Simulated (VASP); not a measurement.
# BH12C4N (P-1) in VASP: further runs

The runs below take BH12C4N through single point, with PBE+D3(BJ).

Everything below comes from runs of VASP 6.6.1. Logs are shortened: lines on timing, memory, paths and dates and some standing lists are left out, and cuts for length are marked.

## Step 1: The cell of the first run

The typed cell holds 36 atoms: a = 5.354 Å, b = 5.464 Å, c = 9.690 Å, α = 81.61°, β = 85.26°, γ = 75.54°.

## Step 2: Single point, PBE+D3(BJ)

INCAR reads:

```
PREC     = Accurate       # precision mode
ENCUT    = 520            # plane-wave cutoff, eV
EDIFF    = 1E-6           # SCF threshold, eV
ISMEAR   = 0              # smearing method
SIGMA    = 0.02           # smearing width, eV
LREAL    = Auto         
LASPH    = T              # aspherical terms in the spheres
NELM     = 80             # most SCF steps
ALGO     = Normal         # electronic algorithm
ISIF     = 2              # what is computed and relaxed
LWAVE    = F              # write WAVECAR
LCHARG   = F              # write CHGCAR
GGA      = PE             # functional
IVDW     = 12             # dispersion correction
NBANDS   = 60             # bands
```

KPOINTS reads:

```
Automatic mesh
0
Gamma
  4 4 2
```

POSCAR reads:

```
BH12C4N
1.0
    5.3527006558     -0.0901402815      0.0357309333
    1.4532728780      5.2673205929     -0.0092011347
    0.7581846232      1.2745530305      9.5757036376
B H C N
2 24 8 2
Direct
    0.8184322208      0.7635654977      0.0982693470
    0.1815677792      0.2364345023      0.9017306530
    0.3951850737      0.5060447036      0.2759921771
    0.6048149263      0.4939552964      0.7240078229
    0.7326877339      0.5716336885      0.1238174942
    0.2673122661      0.4283663115      0.8761825058
    0.1055738602      0.3974809091      0.2954782311
    0.8944261398      0.6025190909      0.7045217689
    0.2079601664      0.8172135381      0.0878141534
    0.7920398336      0.1827864619      0.9121858466
    0.1172525780      0.6843213216      0.4722995174
    0.8827474220      0.3156786784      0.5277004826
    0.7957236380      0.8473740064      0.9740029658
    0.2042763620      0.1526259936      0.0259970342
    0.1520842400      0.9296957370      0.3384071925
    0.8479157600      0.0703042630      0.6615928075
    0.2050632259      0.5285496467      0.0572661677
    0.7949367741      0.4714503533      0.9427338323
    0.6949076638      0.9971424006      0.4293888768
    0.3050923362      0.0028575994      0.5706111232
    0.6833448366      0.6944365735      0.3912836078
    0.3166551634      0.3055634265      0.6087163922
    0.4854951565      0.0262639020      0.2000610120
    0.5145048435      0.9737360980      0.7999389880
    0.7639309054      0.1438762199      0.1775360058
    0.2360690946      0.8561237801      0.8224639942
    0.1846740185      0.5666323146      0.2688077613
    0.8153259815      0.4333676854      0.7311922387
    0.0638376751      0.7658567023      0.3651445934
    0.9361623249      0.2341432977      0.6348554066
    0.7704045360      0.8573208194      0.3558571583
    0.2295954640      0.1426791806      0.6441428417
    0.6968207085      0.9666199427      0.2056699550
    0.3031792915      0.0333800573      0.7943300450
    0.1237983185      0.6667348276      0.1207660851
    0.8762016815      0.3332651724      0.8792339149
```

Potentials or basis: VASP PAW PBE potentials, release 64 (B, H, C, N).

Command:

```sh
$ cat potpaw_PBE.64/B/POTCAR potpaw_PBE.64/H/POTCAR potpaw_PBE.64/C/POTCAR potpaw_PBE.64/N/POTCAR > POTCAR
$ mpirun -np 1 vasp_std > vasp.out
```

OUTCAR:

```text
PREC = Accurate
   ENCUT = 520
   EDIFF = 1E-6
   ISMEAR = 0
   LREAL = Auto
   LASPH = T
   NELM = 80
   ISIF = 2
   GGA = PE
   IVDW = 12
 IVDW          = 12

 ion  position               nearest neighbor table
   1  0.818  0.764  0.098-  13 1.23   5 1.23  35 1.61  33 1.61
   2  0.182  0.236  0.902-  14 1.23   6 1.23  36 1.61  34 1.61
   3  0.395  0.506  0.276-  27 1.10
   4  0.605  0.494  0.724-  28 1.10
   5  0.733  0.572  0.124-   1 1.23
   6  0.267  0.428  0.876-   2 1.23
   7  0.106  0.397  0.295-  27 1.10
   8  0.894  0.603  0.705-  28 1.10
[... 16 lines left out ...]
  25  0.764  0.144  0.178-  33 1.11
  26  0.236  0.856  0.822-  34 1.11
  27  0.185  0.567  0.269-   3 1.10   7 1.10  35 1.49  29 1.52
  28  0.815  0.433  0.731-   4 1.10   8 1.10  36 1.49  30 1.52
  29  0.064  0.766  0.365-  11 1.10  15 1.10  27 1.52  31 1.53
  30  0.936  0.234  0.635-  12 1.10  16 1.10  28 1.52  32 1.53
  31  0.770  0.857  0.356-  19 1.10  21 1.10  29 1.53  33 1.53
  32  0.230  0.143  0.644-  20 1.10  22 1.10  30 1.53  34 1.53
  33  0.697  0.967  0.206-  23 1.10  25 1.11  31 1.53   1 1.61
  34  0.303  0.033  0.794-  24 1.10  26 1.11  32 1.53   2 1.61
  35  0.124  0.667  0.121-  17 1.03   9 1.03  27 1.49   1 1.61
  36  0.876  0.333  0.879-  18 1.03  10 1.03  28 1.49   2 1.61

  LATTYP: Found a triclinic cell.
 ALAT       =     6.6264577948
 B/A-ratio  =     0.8245933936
 C/A-ratio  =     1.6111600714
 COS(alpha) =     0.0072580984
 COS(beta)  =     0.3505306651
 COS(gamma) =     0.6228744737

  Lattice vectors:

 A1 = (   3.8994277778,  -5.3574608744,   0.0449320680)
 A2 = (  -1.4532728780,  -5.2673205929,   0.0092011347)
 A3 = (   4.5945160326,  -1.3646933120,  -9.5399727043)

Analysis of symmetry for initial positions (statically):
=====================================================================
 Subroutine PRICEL returns:
 Original cell was already a primitive cell.

 Routine SETGRP: Setting up the symmetry group for a
 triclinic supercell.

 Subroutine GETGRP returns: Found  2 space group operations
 (whereof  2 operations were pure point group operations)
 out of a pool of  2 trial point group operations.

The static configuration has the point symmetry S_2 .

Analysis of symmetry for dynamics (positions and initial velocities):
=====================================================================
[... 174 lines left out ...]
   LREAL  =      T    real-space projection
   EDIFFG = 0.1E-04   stopping-criterion for IOM
   NSW    =      0    number of steps for IOM
   IBRION =     -1    ionic relax: 0-MD 1-quasi-New 2-CG
   NFREE  =      0    steps in history (QN), initial steepest desc. (CG)
   ISIF   =      2    stress and relaxation
   ISYM   =      2    0-nonsym 1-usesym 2-fastsym
   POTIM  = 0.5000    time-step for ionic-motion
   TEBEG  =    0.0;   TEEND  =   0.0 temperature during run
   PSTRESS=    0.0 pullay stress
   NELECT =      72.0000    total number of electrons
   NUPDOWN=      -1.0000    fix difference up-down
   EMIN   =  10.00;   EMAX   =-10.00  energy-range for DOS
   EFERMI =   0.00;   METHOD = LEGACY
   ISMEAR =     0;   SIGMA  =   0.02  broadening in eV -4-tet -1-fermi 0-gaus
   EFERMI_NEDOS =   21; number of points for ismear=-14 and -15
   IALGO  =     38    algorithm
   IMIX   =      4    mixing-type and parameters
     AMIX     =   0.40;   BMIX     =  1.00
     AMIX_MAG =   1.60;   BMIX_MAG =  1.00
  volume/ion in A,a.u.               =       7.53        50.84
  Fermi-wavevector in a.u.,A,eV,Ry     =   1.052149  1.988273 15.061880  1.107017
  Thomas-Fermi vector in A             =   2.187220
   LORBIT       =      0    0 simple, 1 ext, 2 COOP (PROOUT), +10 PAW based schemes
   GGA     = PE    functional components
   LHFCALC =     F    Hartree Fock is set to
   AEXX    =    0.0000 exact exchange contribution
   IVDW    =    12    specifies the selected vdW correction
   LEPSILON=     F    determine dielectric tensor
   LRPA    =     F    only Hartree local field effects (RPA)
 non-spin polarized calculation
 Gauss-broadening in eV      SIGMA  =   0.02
  energy-cutoff  :      520.00
  volume of cell :      271.22
 maximum number of plane-waves:      7334
   NGX = 19   NGY = 21   NGZ = 35

 number of electron      72.0000002 magnetization

 Free energy of the ion-electron system (eV)
  ---------------------------------------------------
  ext. energy  EPLUGINS =         0.00000000
  ---------------------------------------------------
  free energy    TOTEN  =      -192.02006161 eV

  energy without entropy =     -192.02006161  energy(sigma->0) =     -192.02006161

 E-fermi :  -1.2975     XC(G=0):  -8.0496

 val. band max:       -1.4445770267   @ k =   0.5000   0.5000   0.5000
 cond. band min:       4.0136581295   @ k =   0.0000   0.0000   0.0000
 fundamental gap:      5.4582351562
 Fermi energy:        -1.2975052915

 k-point     1 :       0.0000    0.0000    0.0000
  band No.  band energies     occupation
      1     -18.8740      2.00000
      2     -18.7675      2.00000
      3     -15.0999      2.00000
      4     -14.9268      2.00000
      5     -13.0275      2.00000
      6     -12.9026      2.00000
[... 1009 lines left out ...]
     47       6.8864      0.00000
     48       7.1988      0.00000
 [bands above 48 left out]

------------------------ aborting loop because EDIFF is reached ----------------------------------------

 Edisp (eV)   -2.14253

 E8    (eV) :    -0.4993

  FORCE on cell =-STRESS in cart. coord.  units (eV):
  Direction    XX          YY          ZZ          XY          YZ          ZX
  --------------------------------------------------------------------------------------
  -------------------------------------------------------------------------------------
  Total      -0.11557    -0.10367    -0.08082    -0.01632    -0.01709     0.00267
  in kB      -0.68268    -0.61240    -0.47740    -0.09641    -0.10097     0.01576
  external pressure =       -0.59 kB  Pullay stress =        0.00 kB

 VOLUME and BASIS-vectors are now :
 -----------------------------------------------------------------------------
  energy-cutoff  :      520.00
  volume of cell :      271.22
      direct lattice vectors                 reciprocal lattice vectors
     5.352700656 -0.090140282  0.035730933     0.186009802 -0.051334571 -0.007895100
     1.453272878  5.267320593 -0.009201135     0.003350378  0.188881084 -0.025405878
     0.758184623  1.274553030  9.575703638    -0.000690861  0.000373043  0.104436016

 POSITION                                       TOTAL-FORCE (eV/Angst)
 -----------------------------------------------------------------------------------
      5.56500      4.07342      0.96322         0.011301     -0.006214      0.007324
      1.99916      2.37831      8.63902        -0.011301      0.006214     -0.007324
      3.05998      2.98164      2.65228         0.020140     -0.006830      0.000713
      4.50418      3.47009      6.94995        -0.020140      0.006830     -0.000713
      4.84647      3.10275      1.20656        -0.006140     -0.003945      0.003843
      2.71768      3.34899      8.39567         0.006140      0.003945     -0.003843
[... 28 lines left out ...]
      1.72317      3.65467      1.15471         0.007838      0.000781     -0.041670
      5.84099      2.79706      8.44752        -0.007838     -0.000781      0.041670
 -----------------------------------------------------------------------------------
    total drift:                                0.000000      0.000000      0.000000

  FREE ENERGIE OF THE ION-ELECTRON SYSTEM (eV)
  ---------------------------------------------------
  free  energy   TOTEN  =      -194.1625901318 eV

  energy  without entropy=     -194.1625901318  energy(sigma->0) =     -194.16259013
```

Wall time 9.7 min (1 thread of Intel Xeon Platinum 8259CL at 2.50GHz (Skylake/Cascade Lake), shared host); peak memory 0.46 GiB.

Results:

```
Free energy                : -194.1626 eV
Pressure                   : -0.1 GPa
Largest force              : 0.042 eV/Å
Band gap on the k mesh     : 5.46 eV (least direct gap 5.76 eV)
Dispersion energy per atom : -0.060 eV
```

Forces in eV/Å, atoms in the order of the input:
```
B    0.011 -0.006  0.007
B   -0.011  0.006 -0.007
H    0.020 -0.007  0.001
H   -0.020  0.007 -0.001
H   -0.006 -0.004  0.004
H    0.006  0.004 -0.004
H   -0.013 -0.019  0.007
H    0.013  0.019 -0.007
H   -0.003  0.005  0.000
H    0.003 -0.005  0.000
H    0.006 -0.006  0.022
H   -0.006  0.006 -0.022
H   -0.003  0.000 -0.009
H    0.003  0.000  0.009
H    0.016  0.019 -0.005
H   -0.016 -0.019  0.005
H   -0.004 -0.001  0.002
H    0.004  0.001 -0.002
H   -0.004  0.018  0.016
H    0.004 -0.018 -0.016
H   -0.016 -0.018  0.008
H    0.016  0.018 -0.008
H   -0.022  0.008 -0.003
H    0.022 -0.008  0.003
H    0.014  0.021 -0.007
H   -0.014 -0.021  0.007
C   -0.002 -0.008  0.014
C    0.002  0.008 -0.014
C    0.002 -0.002  0.010
C   -0.002  0.002 -0.010
C    0.000  0.001  0.004
C    0.000 -0.001 -0.004
C   -0.006 -0.009 -0.009
C    0.006  0.009  0.009
N    0.008  0.001 -0.042
N   -0.008 -0.001  0.042
```

Levels at points of the mesh, in eV from the valence-band top:
```csv
k point,band 34,band 35,band 36,band 37,band 38,band 39
"(0.00, 0.00, 0.00)",-0.64,-0.39,-0.34,5.46,6.52,6.80
"(0.50, 0.00, 0.00)",-0.60,-0.47,-0.12,6.03,6.49,6.58
"(0.00, 0.50, 0.00)",-0.46,-0.25,-0.01,5.99,6.06,6.82
"(0.50, 0.50, 0.00)",-0.35,-0.15,-0.08,6.04,6.15,6.36
"(0.00, 0.00, 0.50)",-0.68,-0.49,-0.26,5.55,6.35,6.78
"(0.50, 0.00, 0.50)",-0.48,-0.42,-0.25,6.15,6.46,6.69
"(0.00, 0.50, 0.50)",-0.41,-0.20,-0.04,6.08,6.20,6.57
"(0.50, 0.50, 0.50)",-0.42,-0.11,0.00,6.16,6.27,6.51
```

A k mesh can miss the band edges. As with any semilocal functional, this PBE gap is likely too small.

## Step 3: Single point, PBE+D3(BJ)

This run uses another cell than the first one, of 7.65 Å³/atom.

INCAR reads:

```
PREC = Accurate
ENCUT = 520
EDIFF = 1E-7
ISMEAR = 0
SIGMA = 0.1
LREAL = Auto
LASPH = T
NELM = 80
ALGO = Normal
ISIF = 2
LWAVE = F
LCHARG = F
GGA = PE
IVDW = 12
NBANDS = 60
```

KPOINTS reads:

```
regular mesh
0
Gamma
  4 4 2
```

POSCAR reads:

```
BH12C4N
1.0
    5.3682595791     -0.0491065390      0.0147697378
    1.4986104131      5.3079229063     -0.0113350018
    0.7326057058      1.2941826169      9.6334610332
B H C N
2 24 8 2
Direct
    0.8191250473      0.7638826268      0.0978107588
    0.1808749527      0.2361173732      0.9021892412
    0.4018285670      0.5028370921      0.2728351831
    0.5981714330      0.4971629079      0.7271648169
    0.7348892749      0.5740104174      0.1235683024
    0.2651107251      0.4259895826      0.8764316976
    0.1132726395      0.3968478893      0.2932945413
    0.8867273605      0.6031521107      0.7067054587
    0.2086015632      0.8130747321      0.0860558906
    0.7913984368      0.1869252679      0.9139441094
    0.1278257597      0.6798160823      0.4687407881
    0.8721742403      0.3201839177      0.5312592119
    0.7933145681      0.8480807642      0.9743786081
    0.2066854319      0.1519192358      0.0256213919
    0.1585265839      0.9242991017      0.3356345853
    0.8414734161      0.0757008983      0.6643654147
    0.2058039809      0.5266211821      0.0562467096
    0.7941960191      0.4733788179      0.9437532904
    0.7032210453      0.9948877181      0.4274434796
    0.2967789547      0.0051122819      0.5725565204
    0.6917672217      0.6948921514      0.3893910523
    0.3082327783      0.3051078486      0.6106089477
    0.4880320672      0.0271661607      0.2000181463
    0.5119679328      0.9728338393      0.7999818537
    0.7664480908      0.1408174630      0.1768254086
    0.2335519092      0.8591825370      0.8231745914
    0.1907392221      0.5642641372      0.2663606997
    0.8092607779      0.4357358628      0.7336393003
    0.0714316106      0.7624093119      0.3624176222
    0.9285683894      0.2375906881      0.6375823778
    0.7774224836      0.8559162061      0.3540398423
    0.2225775164      0.1440837939      0.6459601577
    0.6998704478      0.9657566836      0.2050400986
    0.3001295522      0.0342433164      0.7949599014
    0.1256232477      0.6645556252      0.1192399604
    0.8743767523      0.3354443748      0.8807600396
```

Potentials or basis: VASP PAW PBE potentials, release 64 (B, H, C, N).

Command:

```sh
$ cat potpaw_PBE.64/B/POTCAR potpaw_PBE.64/H/POTCAR potpaw_PBE.64/C/POTCAR potpaw_PBE.64/N/POTCAR > POTCAR
$ mpirun -np 1 vasp_std > vasp.out
```

It took 12 min on 1 thread of Intel Xeon Platinum 8259CL at 2.50GHz (Skylake/Cascade Lake), shared host; peak memory 0.47 GiB.

Results (log left out):

```
Free energy                : -194.1583 eV
Pressure                   : -0.3 GPa
Largest force              : 0.041 eV/Å
Band gap on the k mesh     : 5.43 eV (least direct gap 5.72 eV)
Dispersion energy per atom : -0.059 eV
```

Forces in eV/Å, atoms in the order of the input:
```
B    0.030 -0.009  0.014
B   -0.030  0.009 -0.014
H   -0.002 -0.009 -0.005
H    0.002  0.009  0.005
H   -0.009  0.000  0.002
H    0.009  0.000 -0.002
H   -0.004 -0.011  0.003
H    0.004  0.011 -0.003
H   -0.007 -0.015  0.010
H    0.007  0.015 -0.010
H    0.000  0.007  0.006
H    0.000 -0.007 -0.006
H    0.000  0.011 -0.002
H    0.000 -0.011  0.002
H    0.004  0.005  0.004
H   -0.004 -0.005 -0.004
H   -0.002 -0.001 -0.009
H    0.002  0.001  0.009
H   -0.010  0.003  0.002
H    0.010 -0.003 -0.002
H   -0.006 -0.004  0.007
H    0.006  0.004 -0.007
H    0.004  0.005 -0.002
H   -0.004 -0.005  0.002
H   -0.008  0.007 -0.005
H    0.008 -0.007  0.005
C    0.007  0.002 -0.009
C   -0.007 -0.002  0.009
C    0.016  0.000  0.018
C   -0.016  0.000 -0.018
C   -0.017  0.005  0.024
C    0.017 -0.005 -0.024
C   -0.014  0.015 -0.035
C    0.014 -0.015  0.035
N    0.029  0.029 -0.003
N   -0.029 -0.029  0.003
```

Stress tensor (GPa, compression positive):
```
-0.26 -0.12  0.02
-0.12 -0.28  0.02
 0.02  0.02 -0.28
```

Levels at points of the mesh, in eV from the valence-band top:
| k point | band 33 | band 34 | band 35 | band 36 | band 37 | band 38 | band 39 | band 40 |
| --- | --- | --- | --- | --- | --- | --- | --- | --- |
| (0.00, 0.00, 0.00) | -1.07 | -0.61 | -0.38 | -0.32 | 5.43 | 6.50 | 6.80 | 7.09 |
| (0.50, 0.00, 0.00) | -0.66 | -0.57 | -0.44 | -0.11 | 6.03 | 6.45 | 6.57 | 6.95 |
| (0.00, 0.50, 0.00) | -0.46 | -0.46 | -0.26 | -0.01 | 5.97 | 6.02 | 6.81 | 7.05 |
| (0.50, 0.50, 0.00) | -0.47 | -0.35 | -0.15 | -0.07 | 6.01 | 6.13 | 6.34 | 6.82 |
| (0.00, 0.00, 0.50) | -1.06 | -0.65 | -0.46 | -0.25 | 5.52 | 6.32 | 6.77 | 7.09 |
| (0.50, 0.00, 0.50) | -0.66 | -0.45 | -0.42 | -0.22 | 6.14 | 6.42 | 6.67 | 6.85 |
| (0.00, 0.50, 0.50) | -0.49 | -0.40 | -0.21 | -0.03 | 6.06 | 6.15 | 6.56 | 6.80 |
| (0.50, 0.50, 0.50) | -0.45 | -0.42 | -0.11 | 0.00 | 6.13 | 6.26 | 6.46 | 6.61 |
